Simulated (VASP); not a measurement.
# AlCr2C (P6_3/mmc) in VASP: further runs

The runs below take AlCr2C through single point, with LDA.

Program: VASP 6.6.1. These are calculated values, not measurements. Logs are shortened: lines on timing, memory, paths and dates and some standing lists are left out, and cuts for length are marked.

**1. The cell of the first run**

It takes space group P6_3/mmc (No. 194, hexagonal). The conventional cell has a = 2.777 Å, b = 2.777 Å, c = 12.388 Å, α = 90.00°, β = 90.00°, γ = 120.00°. Al (site symmetry -6m2) has 6 Cr at 2.60 Å and 6 Al at 2.78 Å and 6 C at 3.49 Å within 3.5 Å. Within 2.8 Å of Cr (site symmetry 3m) lie 3 C at 1.92 Å and 3 Al at 2.60 Å and 9 Cr at 2.65 to 2.78 Å. Within 2.5 Å of C (site symmetry -3m) lie 6 Cr at 1.92 Å.

**2. Single point, LDA, collinear spin, antiferromagnetic start**

INCAR

```
SYSTEM = AlCr2C
PREC = Accurate
ENCUT = 520
EDIFF = 1E-7
ISMEAR = -1
SIGMA = 0.15
LREAL = .False.
LASPH = .True.
NELM = 150
ALGO = Normal
ISIF = 2
LWAVE = .False.
LCHARG = .False.
ISPIN = 2
MAGMOM = 0 0 3 -3 3 -3 0 0
LORBIT = 11
LMAXMIX = 4
GGA = CA
NBANDS = 45
```

KPOINTS

```
regular mesh
0
Gamma
  11 11 3
  0 0 0
```

POSCAR

```
AlCr2C
1.0
    2.7772086801      0.0000000000      0.0000000000
   -1.3886048316      2.4051330383      0.0000000000
    0.0000000000      0.0000000000     12.3877501208
Al Cr C
2 4 2
Direct
    0.6666666667      0.3333333333      0.2500000000
    0.3333333333      0.6666666667      0.7500000000
    0.3333333333      0.6666666667      0.4149410000
    0.6666666667      0.3333333333      0.9149410000
    0.6666666667      0.3333333333      0.5850590000
    0.3333333333      0.6666666667      0.0850590000
    0.0000000000      0.0000000000      0.5000000000
    0.0000000000      0.0000000000      0.0000000000
```

Potentials or basis: VASP PAW LDA potentials, release 64 (Al, Cr_pv, C).

Started as:

```sh
$ cat potpaw_LDA.64/Al/POTCAR potpaw_LDA.64/Cr_pv/POTCAR potpaw_LDA.64/C/POTCAR > POTCAR
$ mpirun -np 1 vasp_std > vasp.out
```

OUTCAR:

```text
SYSTEM = AlCr2C
   PREC = Accurate
   ENCUT = 520
   EDIFF = 1E-7
   ISMEAR = -1
   LREAL = .False.
   LASPH = .True.
   NELM = 150
   ISIF = 2
   ISPIN = 2
   LORBIT = 11
   GGA = CA

 ion  position               nearest neighbor table
   1  0.667  0.333  0.250-   3 2.60   6 2.60   3 2.60   6 2.60   3 2.60   6 2.60
   2  0.333  0.667  0.750-   4 2.60   5 2.60   4 2.60   5 2.60   4 2.60   5 2.60
   3  0.333  0.667  0.415-   7 1.92   7 1.92   7 1.92   1 2.60   1 2.60   1 2.60   5 2.65   5 2.65
                             5 2.65
   4  0.667  0.333  0.915-   8 1.92   8 1.92   8 1.92   2 2.60   2 2.60   2 2.60   6 2.65   6 2.65
                             6 2.65
   5  0.667  0.333  0.585-   7 1.92   7 1.92   7 1.92   2 2.60   2 2.60   2 2.60   3 2.65   3 2.65
                             3 2.65
   6  0.333  0.667  0.085-   8 1.92   8 1.92   8 1.92   1 2.60   1 2.60   1 2.60   4 2.65   4 2.65
                             4 2.65
   7  0.000  0.000  0.500-   5 1.92   3 1.92   5 1.92   3 1.92   3 1.92   5 1.92
   8  0.000  0.000  0.000-   4 1.92   6 1.92   4 1.92   6 1.92   4 1.92   6 1.92

  LATTYP: Found a hexagonal cell.
 ALAT       =     2.7772086801
 C/A-ratio  =     4.4605038900

  Lattice vectors:

 A1 = (   2.7772086801,   0.0000000000,   0.0000000000)
 A2 = (  -1.3886048316,   2.4051330383,   0.0000000000)
 A3 = (   0.0000000000,   0.0000000000,  12.3877501208)

Analysis of symmetry for initial positions (statically):
=====================================================================
 Subroutine PRICEL returns:
 Original cell was already a primitive cell.

 Routine SETGRP: Setting up the symmetry group for a
 hexagonal supercell.

 Subroutine GETGRP returns: Found 24 space group operations
 (whereof 12 operations were pure point group operations)
 out of a pool of 24 trial point group operations.

The static configuration has the point symmetry D_3d.
 The point group associated with its full space group is D_6h.

Analysis of symmetry for dynamics (positions and initial velocities):
=====================================================================
 Subroutine PRICEL returns:
 Original cell was already a primitive cell.

 Routine SETGRP: Setting up the symmetry group for a
 hexagonal supercell.

 Subroutine GETGRP returns: Found 24 space group operations
 (whereof 12 operations were pure point group operations)
 out of a pool of 24 trial point group operations.

The dynamic configuration has the point symmetry D_3d.
 The point group associated with its full space group is D_6h.

Analysis of structural, dynamic, and magnetic symmetry:
=====================================================================
 Subroutine PRICEL returns:
 Original cell was already a primitive cell.

 Routine SETGRP: Setting up the symmetry group for a
 hexagonal supercell.

 Subroutine GETGRP returns: Found 24 space group operations
 (whereof 12 operations were pure point group operations)
 out of a pool of 24 trial point group operations.

The overall configuration has the point symmetry D_3d.
 The point group associated with its full space group is D_6h.

 Subroutine INISYM returns: Found 24 space group operations
 (whereof 12 operations are pure point group operations),
 and found     1 'primitive' translations

----------------------------------------------------------------------------------------

                                     Primitive cell

  volume of cell :      82.7447

  direct lattice vectors                    reciprocal lattice vectors
     2.777208680  0.000000000  0.000000000     0.360073770  0.207888782  0.000000000
    -1.388604832  2.405133038  0.000000000     0.000000000  0.415777416  0.000000000
     0.000000000  0.000000000 12.387750121     0.000000000  0.000000000  0.080724909

  length of vectors
     2.777208680  2.777208726 12.387750121     0.415777423  0.415777416  0.080724909

  position of ions in fractional coordinates (direct lattice)
     0.666666667  0.333333333  0.250000000
     0.333333333  0.666666667  0.750000000
     0.333333333  0.666666667  0.414941000
     0.666666667  0.333333333  0.914941000
     0.666666667  0.333333333  0.585059000
     0.333333333  0.666666667  0.085059000
     0.000000000  0.000000000  0.500000000
     0.000000000  0.000000000  0.000000000

  ion indices of the primitive-cell ions
   primitive index   ion index
                 1           1
                 2           2
                 3           3
                 4           4
                 5           5
                 6           6
                 7           7
                 8           8

----------------------------------------------------------------------------------------

 KPOINTS: regular mesh

Automatic generation of k-mesh.
 Grid dimensions read from file:
 generate k-points for:   11   11    3

 Generating k-lattice:

  Cartesian coordinates                     Fractional coordinates (reciprocal lattice)
     0.032733979  0.018898980  0.000000000     0.090909091 -0.000000000  0.000000000
     0.000000000  0.037797947  0.000000000     0.000000000  0.090909091  0.000000000
     0.000000000  0.000000000  0.026908303     0.000000000  0.000000000  0.333333333

  Length of vectors
     0.037797948  0.037797947  0.026908303

  Shift w.r.t. Gamma in fractional coordinates (k-lattice)
     0.000000000  0.000000000  0.000000000

 Subroutine IBZKPT returns following result:
 ===========================================

 Found     32 irreducible k-points:

 Following reciprocal coordinates:
            Coordinates               Weight
  0.000000  0.000000  0.000000      1.000000
  0.090909 -0.000000  0.000000      6.000000
  0.181818  0.000000  0.000000      6.000000
  0.272727 -0.000000  0.000000      6.000000
  0.363636 -0.000000  0.000000      6.000000
  0.454545 -0.000000  0.000000      6.000000
[... 16 lines left out ...]
  0.090909  0.090909  0.333333     12.000000
  0.181818  0.090909  0.333333     24.000000
 [... further k-points ...]
   k-points           NKPTS =     32   k-points in BZ     NKDIM =     32   number of bands    NBANDS=     45
   number of dos      NEDOS =    301   number of ions     NIONS =      8
   total plane-waves  NPLWV =  55296
   dimension x,y,z NGX =    24 NGY =   24 NGZ =   96
   dimension x,y,z NGXF=    48 NGYF=   48 NGZF=  192
   ions per type =               2   4   2
   NGX,Y,Z   is equivalent  to a cutoff of  14.37, 14.37, 12.88 a.u.
   NGXF,Y,Z  is equivalent  to a cutoff of  28.73, 28.73, 25.77 a.u.
 SYSTEM =  AlCr2C
   PREC   = accura    normal or accurate (medium, high low for compatibility)
   ISTART =      0    job   : 0-new  1-cont  2-samecut
   ICHARG =      2    charge: 1-file 2-atom 10-const
   ISPIN  =      2    spin polarized calculation?
   LNONCOLLINEAR =      F non collinear calculations
   LSORBIT =      F    spin-orbit coupling
   LASPH  =      T    aspherical Exc in radial PAW
   ENCUT  =  520.0 eV  38.22 Ry    6.18 a.u.   5.16  5.16 23.03*2*pi/ulx,y,z
   NELM   =    150;   NELMIN=  2; NELMDL= -5     # of ELM steps
   EDIFF  = 0.1E-06   stopping-criterion for ELM
   LREAL  =      F    real-space projection
   EDIFFG = 0.1E-05   stopping-criterion for IOM
   NSW    =      0    number of steps for IOM
   IBRION =     -1    ionic relax: 0-MD 1-quasi-New 2-CG
   NFREE  =      0    steps in history (QN), initial steepest desc. (CG)
   ISIF   =      2    stress and relaxation
   ISYM   =      2    0-nonsym 1-usesym 2-fastsym
   POTIM  = 0.5000    time-step for ionic-motion
   TEBEG  =    0.0;   TEEND  =   0.0 temperature during run
   PSTRESS=    0.0 pullay stress
   NELECT =      62.0000    total number of electrons
   NUPDOWN=      -1.0000    fix difference up-down
   EMIN   =  10.00;   EMAX   =-10.00  energy-range for DOS
   EFERMI =   0.00;   METHOD = LEGACY
   ISMEAR =    -1;   SIGMA  =   0.15  broadening in eV -4-tet -1-fermi 0-gaus
   EFERMI_NEDOS =   21; number of points for ismear=-14 and -15
   IALGO  =     38    algorithm
   IMIX   =      4    mixing-type and parameters
     AMIX     =   0.40;   BMIX     =  1.00
     AMIX_MAG =   1.60;   BMIX_MAG =  1.00
  volume/ion in A,a.u.               =      10.34        69.80
  Fermi-wavevector in a.u.,A,eV,Ry     =   1.486935  2.809900 30.082159  2.210976
  Thomas-Fermi vector in A             =   2.600159
   LORBIT       =     11    0 simple, 1 ext, 2 COOP (PROOUT), +10 PAW based schemes
   GGA     = CA    functional components
   LHFCALC =     F    Hartree Fock is set to
   AEXX    =    0.0000 exact exchange contribution
   IVDW    =     0    specifies the selected vdW correction
   LEPSILON=     F    determine dielectric tensor
   LRPA    =     F    only Hartree local field effects (RPA)
 spin polarized calculation
  energy-cutoff  :      520.00
  volume of cell :       82.74
 maximum number of plane-waves:      2245
 NGX is ok and might be reduce to    24

 number of electron      61.9999996 magnetization      -0.0000000

 number of electron      61.9999996 magnetization       0.0000000

 Free energy of the ion-electron system (eV)
  ---------------------------------------------------
  ext. energy  EPLUGINS =         0.00000000
  ---------------------------------------------------
  free energy    TOTEN  =       -73.24925698 eV

  energy without entropy =      -72.77588719  energy(sigma->0) =      -73.01257208

 E-fermi :  10.6592     XC(G=0): -13.0633

 val. band max:       10.6568490977   @ k =   0.3636  -0.0000   0.0000
 cond. band min:      10.6760053494   @ k =   0.3636  -0.0000   0.3333
 fundamental gap:      0.0191562517
 Fermi energy:        10.6591882690

 spin component 1

 k-point     1 :       0.0000    0.0000    0.0000
  band No.  band energies     occupation
      1     -32.3836      1.00000
      2     -32.3813      1.00000
      3     -32.1001      1.00000
      4     -32.1001      1.00000
      5     -32.1001      1.00000
      6     -32.1000      1.00000
[... 35 lines left out ...]
     42      16.1205      0.00000
     43      16.1460      0.00000
[... 1017 lines left out ...]
      3     -32.2737      1.00000
      4     -32.2734      1.00000
      5     -32.1932      1.00000
      6     -32.1929      1.00000
[... 35 lines left out ...]
     42      15.5539      0.00000
     43      15.8643      0.00000

 [... further k-points ...]

 spin component 2

 k-point     1 :       0.0000    0.0000    0.0000
  band No.  band energies     occupation
      1     -32.3836      1.00000
      2     -32.3813      1.00000
      3     -32.1001      1.00000
      4     -32.1001      1.00000
      5     -32.1001      1.00000
      6     -32.1000      1.00000
[... 35 lines left out ...]
     42      16.1201      0.00000
     43      16.1208      0.00000
[... 1017 lines left out ...]
      3     -32.2737      1.00000
      4     -32.2734      1.00000
      5     -32.1932      1.00000
      6     -32.1929      1.00000
[... 35 lines left out ...]
     42      15.5539      0.00000
     43      15.8643      0.00000

 [... further k-points ...]

 [bands above 43 left out]

------------------------ aborting loop because EDIFF is reached ----------------------------------------

  FORCE on cell =-STRESS in cart. coord.  units (eV):
  Direction    XX          YY          ZZ          XY          YZ          ZX
  --------------------------------------------------------------------------------------
  -------------------------------------------------------------------------------------
  Total        2.5833009      2.5833004      3.1152192     -0.0000005      0.0000000      0.0000000
  in kB       50.0202108     50.0202012     60.3196957     -0.0000102      0.0000000      0.0000000
  external PRESSURE =      53.4533692 kB  Pullay stress =       0.0000000 kB

 VOLUME and BASIS-vectors are now :
 -----------------------------------------------------------------------------
  energy-cutoff  :      520.00
  volume of cell :       82.74
      direct lattice vectors                 reciprocal lattice vectors
     2.777208680  0.000000000  0.000000000     0.360073770  0.207888782  0.000000000
    -1.388604832  2.405133038  0.000000000     0.000000000  0.415777416  0.000000000
     0.000000000  0.000000000 12.387750121     0.000000000  0.000000000  0.080724909

 POSITION                                       TOTAL-FORCE (eV/Angst)
 -----------------------------------------------------------------------------------
      1.38860      0.80171      3.09694         0.000000      0.000000     -0.000000
     -0.00000      1.60342      9.29081         0.000000     -0.000000     -0.000000
     -0.00000      1.60342      5.14019        -0.000000      0.000000     -0.188391
      1.38860      0.80171     11.33406         0.000000      0.000000     -0.188391
      1.38860      0.80171      7.24756        -0.000000     -0.000000      0.188391
     -0.00000      1.60342      1.05369        -0.000000      0.000000      0.188391
      0.00000      0.00000      6.19388         0.000000      0.000000      0.000000
      0.00000      0.00000      0.00000         0.000000      0.000000      0.000000
 -----------------------------------------------------------------------------------
    total drift:                               -0.000000      0.000000     -0.000000

  FREE ENERGIE OF THE ION-ELECTRON SYSTEM (eV)
  ---------------------------------------------------
  free  energy   TOTEN  =       -73.2492569811 eV

  energy  without entropy=      -72.7758871860  energy(sigma->0) =      -73.01257208

 total charge

# of ion       s       p       d       tot
------------------------------------------
    1        0.427   0.432   0.000   0.859
    2        0.427   0.432   0.000   0.859
    3        0.356   6.463   4.488  11.307
    4        0.356   6.463   4.488  11.307
    5        0.356   6.463   4.488  11.307
    6        0.356   6.463   4.488  11.307
    7        0.908   1.621   0.000   2.529
    8        0.908   1.621   0.000   2.529
--------------------------------------------------
tot          4.094  29.959  17.951  52.004

 magnetization (x)

# of ion       s       p       d       tot
------------------------------------------
    1        0.000   0.000   0.000   0.000
    2        0.000   0.000   0.000   0.000
    3       -0.000   0.000  -0.000  -0.000
    4        0.000  -0.000   0.000   0.000
    5       -0.000   0.000  -0.000  -0.000
    6        0.000  -0.000   0.000   0.000
    7        0.000   0.000   0.000   0.000
    8       -0.000  -0.000   0.000  -0.000
--------------------------------------------------
tot          0.000   0.000   0.000   0.000
```

Wall time 6.1 min (1 thread of Intel Xeon (Emerald Rapids), shared host); peak memory 0.31 GiB.

Results:

```yaml
Free_energy: -73.2493 eV
Pressure: 5.3 GPa
Largest_force: 0.188 eV/Å
Band_gap_on_the_k_mesh: zero (filled and empty bands overlap)
Net_moment: 0.00 μB per cell
Valence_electrons_inside_the_program's_atomic_spheres: Al 0.86; Cr 11.31; C 2.53
```

Forces in eV/Å, atoms in the order of the input:
```
Al   0.000  0.000  0.000
Al   0.000  0.000  0.000
Cr   0.000  0.000 -0.188
Cr   0.000  0.000 -0.188
Cr   0.000  0.000  0.188
Cr   0.000  0.000  0.188
C    0.000  0.000  0.000
C    0.000  0.000  0.000
```

Caveat: the cell stands under pressure; the moments typed at the start vanished in this run.

**3. Single point, LDA, collinear spin, antiferromagnetic start**

This run uses another cell than the first one, of 9.80 Å³/atom.

INCAR

```
SYSTEM = AlCr2C
  ALGO = Normal
  EDIFF = 1E-7
  ENCUT = 520
  ISIF = 2
  ISMEAR = -1
  ISPIN = 2
  LASPH = .TRUE.
  LCHARG = .FALSE.
  LMAXMIX = 4
  LORBIT = 11
  LREAL = .FALSE.
  LWAVE = .FALSE.
  MAGMOM = 0 0 3 -3 3 -3 0 0
  NBANDS = 45
  NELM = 150
  PREC = Accurate
  SIGMA = 0.15
```

KPOINTS

```
k-points
0
G
  11 11 3
  0 0 0
```

POSCAR, as its differences from that of step 2:

```diff
@@ -2,5 +2,5 @@
 1.0
-    2.7772086801      0.0000000000      0.0000000000
-   -1.3886048316      2.4051330383      0.0000000000
-    0.0000000000      0.0000000000     12.3877501208
+    2.7276050259      0.0000000000      0.0000000000
+   -1.3638029957      2.3621750178      0.0000000000
+    0.0000000000      0.0000000000     12.1664928284
 Al Cr C
```

Potentials or basis: VASP PAW LDA potentials, release 64 (Al, Cr_pv, C).

Started as:

```sh
$ cat potpaw_LDA.64/Al/POTCAR potpaw_LDA.64/Cr_pv/POTCAR potpaw_LDA.64/C/POTCAR > POTCAR
$ mpirun -np 1 vasp_std > vasp.out
```

Wall time 6.4 min (1 thread of Intel Xeon 8481C, shared host); peak memory 0.27 GiB.

The run converged. Its results:

```
Free energy                                           : -72.8851 eV
Pressure                                              : 22.0 GPa
Largest force                                         : 0.936 eV/Å
Band gap on the k mesh                                : zero (filled and empty bands overlap)
Net moment                                            : 0.00 μB per cell
Valence electrons inside the program's atomic spheres : Al 0.89; Cr 11.46; C 2.58
```

Forces in eV/Å, atoms in the order of the input:
```
Al   0.000  0.000  0.000
Al   0.000  0.000  0.000
Cr   0.000  0.000 -0.936
Cr   0.000  0.000 -0.936
Cr   0.000  0.000  0.936
Cr   0.000  0.000  0.936
C    0.000  0.000  0.000
C    0.000  0.000  0.000
```

Stress tensor (GPa, compression positive):
```
21.42  0.00  0.00
 0.00 21.42  0.00
 0.00  0.00 23.19
```

Levels at points of the mesh, in eV from the Fermi level:
Spin up:
```
           k point  band 28  band 29  band 30  band 31  band 32  band 33  band 34  band 35
(0.00, 0.00, 0.00)    -1.28    -1.27    -1.27    -0.24    -0.24    -0.20    -0.20     0.68
```
Spin down:
| k point | band 28 | band 29 | band 30 | band 31 | band 32 | band 33 | band 34 | band 35 |
| --- | --- | --- | --- | --- | --- | --- | --- | --- |
| (0.00, 0.00, 0.00) | -1.28 | -1.27 | -1.27 | -0.24 | -0.24 | -0.20 | -0.20 | 0.68 |

Caveat: the cell stands under pressure; the moments typed at the start vanished in this run.
